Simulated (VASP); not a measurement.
# Cd (Fm-3m) in VASP: notebook, part 2 of 2

VASP 6.6.1. Earlier steps stand in the parts before.

## 3. Single point, PBE (Hg replaced by Cd, lengths x 1.055, strained)

INCAR reads:

```
PREC = Accurate ; ENCUT = 500
EDIFF = 1E-6 ; ISMEAR = 0
SIGMA = 0.1 ; LREAL = False
LASPH = True ; NELM = 120
ALGO = Normal ; ISIF = 2
LWAVE = False ; LCHARG = False
GGA = PE ; NBANDS = 12
GGA_COMPAT = False
```

KPOINTS reads:

```
Automatic mesh
0
Gamma
  14 14 14
```

POSCAR reads:

```
Cd
1.0
    0.0000000000      2.6212313173      2.6212313173
    2.6212313173      0.0000000000      2.6212313173
    2.6212313173      2.6212313173      0.0000000000
Cd
1
Direct
    0.0000000000      0.0000000000      0.0000000000
```

Potentials or basis: VASP PAW PBE potentials, release 64 (Cd).

Command:

```bash
> cat potpaw_PBE.64/Cd/POTCAR > POTCAR
> mpirun -np 1 vasp_std > vasp.out
```

OUTCAR:

```text
PREC = Accurate
   ENCUT = 500
   EDIFF = 1E-6
   ISMEAR = 0
   LREAL = False
   LASPH = True
   NELM = 120
   ISIF = 2
   GGA = PE

 ion  position               nearest neighbor table
   1  0.000  0.000  0.000-

  LATTYP: Found a face centered cubic cell.
 ALAT       =     5.2424626346

  Lattice vectors:

 A1 = (   0.0000000000,   2.6212313173,   2.6212313173)
 A2 = (   2.6212313173,   0.0000000000,   2.6212313173)
 A3 = (   2.6212313173,   2.6212313173,   0.0000000000)

Analysis of symmetry for initial positions (statically):
=====================================================================
 Subroutine PRICEL returns:
 Original cell was already a primitive cell.

 Routine SETGRP: Setting up the symmetry group for a
 face centered cubic supercell.

 Subroutine GETGRP returns: Found 48 space group operations
 (whereof 48 operations were pure point group operations)
 out of a pool of 48 trial point group operations.

The static configuration has the point symmetry O_h .

Analysis of symmetry for dynamics (positions and initial velocities):
=====================================================================
 Subroutine PRICEL returns:
 Original cell was already a primitive cell.

 Routine SETGRP: Setting up the symmetry group for a
 face centered cubic supercell.

 Subroutine GETGRP returns: Found 48 space group operations
 (whereof 48 operations were pure point group operations)
 out of a pool of 48 trial point group operations.

The dynamic configuration has the point symmetry O_h .

 Subroutine INISYM returns: Found 48 space group operations
 (whereof 48 operations are pure point group operations),
 and found     1 'primitive' translations

----------------------------------------------------------------------------------------

                                     Primitive cell

  volume of cell :      36.0202

  direct lattice vectors                    reciprocal lattice vectors
     0.000000000  2.621231317  2.621231317    -0.190750048  0.190750048  0.190750048
     2.621231317  0.000000000  2.621231317     0.190750048 -0.190750048  0.190750048
     2.621231317  2.621231317  0.000000000     0.190750048  0.190750048 -0.190750048

  length of vectors
     3.706980879  3.706980879  3.706980879     0.330388775  0.330388775  0.330388775

  position of ions in fractional coordinates (direct lattice)
     0.000000000  0.000000000  0.000000000

  ion indices of the primitive-cell ions
   primitive index   ion index
                 1           1

----------------------------------------------------------------------------------------

 KPOINTS: Automatic mesh

Automatic generation of k-mesh.
 Grid dimensions read from file:
 generate k-points for:   14   14   14

 Generating k-lattice:

  Cartesian coordinates                     Fractional coordinates (reciprocal lattice)
    -0.013625003  0.013625003  0.013625003     0.071428571  0.000000000  0.000000000
     0.013625003 -0.013625003  0.013625003     0.000000000  0.071428571  0.000000000
     0.013625003  0.013625003 -0.013625003     0.000000000  0.000000000  0.071428571

  Length of vectors
     0.023599198  0.023599198  0.023599198

  Shift w.r.t. Gamma in fractional coordinates (k-lattice)
     0.000000000  0.000000000  0.000000000

 Subroutine IBZKPT returns following result:
 ===========================================

 Found    104 irreducible k-points:

 Following reciprocal coordinates:
            Coordinates               Weight
  0.000000  0.000000  0.000000      1.000000
  0.071429  0.000000  0.000000      8.000000
  0.142857  0.000000  0.000000      8.000000
  0.214286  0.000000  0.000000      8.000000
  0.285714  0.000000  0.000000      8.000000
  0.357143  0.000000  0.000000      8.000000
[... 16 lines left out ...]
  0.214286  0.142857  0.000000     24.000000
  0.285714  0.142857  0.000000     24.000000
 [... further k-points ...]
   k-points           NKPTS =    104   k-points in BZ     NKDIM =    104   number of bands    NBANDS=     12
   number of dos      NEDOS =    301   number of ions     NIONS =      1
   total plane-waves  NPLWV =  21952
   dimension x,y,z NGX =    28 NGY =   28 NGZ =   28
   dimension x,y,z NGXF=    56 NGYF=   56 NGZF=   56
   ions per type =               1
   NGX,Y,Z   is equivalent  to a cutoff of  12.56, 12.56, 12.56 a.u.
   NGXF,Y,Z  is equivalent  to a cutoff of  25.11, 25.11, 25.11 a.u.
 SYSTEM =  unknown system
   PREC   = accura    normal or accurate (medium, high low for compatibility)
   ISTART =      0    job   : 0-new  1-cont  2-samecut
   ICHARG =      2    charge: 1-file 2-atom 10-const
   ISPIN  =      1    spin polarized calculation?
   LNONCOLLINEAR =      F non collinear calculations
   LSORBIT =      F    spin-orbit coupling
   LASPH  =      T    aspherical Exc in radial PAW
   ENCUT  =  500.0 eV  36.75 Ry    6.06 a.u.   6.76  6.76  6.76*2*pi/ulx,y,z
   NELM   =    120;   NELMIN=  2; NELMDL= -5     # of ELM steps
   EDIFF  = 0.1E-05   stopping-criterion for ELM
   LREAL  =      F    real-space projection
   EDIFFG = 0.1E-04   stopping-criterion for IOM
   NSW    =      0    number of steps for IOM
   IBRION =     -1    ionic relax: 0-MD 1-quasi-New 2-CG
   NFREE  =      0    steps in history (QN), initial steepest desc. (CG)
   ISIF   =      2    stress and relaxation
   ISYM   =      2    0-nonsym 1-usesym 2-fastsym
   POTIM  = 0.5000    time-step for ionic-motion
   TEBEG  =    0.0;   TEEND  =   0.0 temperature during run
   PSTRESS=    0.0 pullay stress
   NELECT =      12.0000    total number of electrons
   NUPDOWN=      -1.0000    fix difference up-down
   EMIN   =  10.00;   EMAX   =-10.00  energy-range for DOS
   EFERMI =   0.00;   METHOD = LEGACY
   ISMEAR =     0;   SIGMA  =   0.10  broadening in eV -4-tet -1-fermi 0-gaus
   EFERMI_NEDOS =   21; number of points for ismear=-14 and -15
   IALGO  =     38    algorithm
   IMIX   =      4    mixing-type and parameters
     AMIX     =   0.40;   BMIX     =  1.00
     AMIX_MAG =   1.60;   BMIX_MAG =  1.00
  volume/ion in A,a.u.               =      36.02       243.08
  Fermi-wavevector in a.u.,A,eV,Ry     =   1.134889  2.144628 17.523925  1.287972
  Thomas-Fermi vector in A             =   2.271593
   LORBIT       =      0    0 simple, 1 ext, 2 COOP (PROOUT), +10 PAW based schemes
   GGA     = PE    functional components
   LHFCALC =     F    Hartree Fock is set to
   AEXX    =    0.0000 exact exchange contribution
   IVDW    =     0    specifies the selected vdW correction
   LEPSILON=     F    determine dielectric tensor
   LRPA    =     F    only Hartree local field effects (RPA)
 non-spin polarized calculation
 Gauss-broadening in eV      SIGMA  =   0.10
  energy-cutoff  :      500.00
  volume of cell :       36.02
 maximum number of plane-waves:       941
   NGX = 13   NGY = 13   NGZ = 13

 number of electron      11.9999993 magnetization

 Free energy of the ion-electron system (eV)
  ---------------------------------------------------
  ext. energy  EPLUGINS =         0.00000000
  ---------------------------------------------------
  free energy    TOTEN  =        -0.43569333 eV

  energy without entropy =       -0.43335429  energy(sigma->0) =       -0.43452381

 E-fermi :   0.0228     XC(G=0):  -8.5437

 val. band max:        0.0148366953   @ k =  -0.4286   0.0714   0.0000
 cond. band min:       0.0549411384   @ k =  -0.4286   0.5000   0.0714
 fundamental gap:      0.0401044431
 Fermi energy:         0.0228219845

 k-point     1 :       0.0000    0.0000    0.0000
  band No.  band energies     occupation
      1      -8.1890      2.00000
      2      -8.1890      2.00000
      3      -8.1890      2.00000
      4      -8.0489      2.00000
      5      -8.0489      2.00000
      6      -5.7083      2.00000
      7      10.3765      0.00000
      8      10.3765      0.00000
      9      10.3765      0.00000
     10      12.0842      0.00000
     11      13.6220      0.00000
     12      13.6220      0.00000
[... 331 lines left out ...]
 k-point    24 :       0.2857    0.1429    0.0000
  band No.  band energies     occupation
      1      -8.2440      2.00000
      2      -8.1411      2.00000
      3      -8.1078      2.00000
      4      -8.0752      2.00000
      5      -7.9851      2.00000
      6      -4.3802      2.00000
      7       5.0421      0.00000
      8       7.7271      0.00000
      9       8.3015      0.00000
     10      10.3089      0.00000
     11      11.9830      0.00000
     12      15.6444      0.00000

 [... further k-points ...]

------------------------ aborting loop because EDIFF is reached ----------------------------------------

  FORCE on cell =-STRESS in cart. coord.  units (eV):
  Direction    XX          YY          ZZ          XY          YZ          ZX
  --------------------------------------------------------------------------------------
  -------------------------------------------------------------------------------------
  Total       -0.7984816     -0.7984816     -0.7984816      0.0000000      0.0000000      0.0000000
  in kB      -35.5164404    -35.5164404    -35.5164404      0.0000000      0.0000000      0.0000000
  external PRESSURE =     -35.5164404 kB  Pullay stress =       0.0000000 kB

 VOLUME and BASIS-vectors are now :
 -----------------------------------------------------------------------------
  energy-cutoff  :      500.00
  volume of cell :       36.02
      direct lattice vectors                 reciprocal lattice vectors
     0.000000000  2.621231317  2.621231317    -0.190750048  0.190750048  0.190750048
     2.621231317  0.000000000  2.621231317     0.190750048 -0.190750048  0.190750048
     2.621231317  2.621231317  0.000000000     0.190750048  0.190750048 -0.190750048

 POSITION                                       TOTAL-FORCE (eV/Angst)
 -----------------------------------------------------------------------------------
      0.00000      0.00000      0.00000         0.000000      0.000000      0.000000
 -----------------------------------------------------------------------------------
    total drift:                               -0.000000     -0.000000     -0.000000

  FREE ENERGIE OF THE ION-ELECTRON SYSTEM (eV)
  ---------------------------------------------------
  free  energy   TOTEN  =        -0.4356933303 eV

  energy  without entropy=       -0.4333542926  energy(sigma->0) =       -0.43452381
```

It took 54 s on 1 thread of Intel Xeon 8259CL, shared host; peak memory 0.18 GiB.

Results:

```
Free energy            : -0.4357 eV
Pressure               : -3.6 GPa
Band gap on the k mesh : zero (bands 6 and 7 overlap by 0.91 eV)
```

Levels at points of the mesh, in eV from the Fermi level:
| k point | band 3 | band 4 | band 5 | band 6 | band 7 | band 8 | band 9 | band 10 |
| --- | --- | --- | --- | --- | --- | --- | --- | --- |
| (0.00, 0.00, 0.00) | -8.21 | -8.07 | -8.07 | -5.73 | 10.35 | 10.35 | 10.35 | 12.06 |
| (0.50, 0.00, 0.00) | -8.21 | -7.95 | -7.95 | -1.68 | -0.62 | 8.71 | 8.71 | 11.32 |
| (0.50, 0.50, 0.00) | -7.96 | -7.91 | -7.91 | -0.02 | 0.32 | 5.31 | 5.31 | 7.84 |

Caveat: the cell differs from its parent crystal (Hg replaced by Cd, lengths x 1.055, strained); the cell stands under tension.

The gap in the log of VASP goes by the Fermi energy; the results here count the filled bands.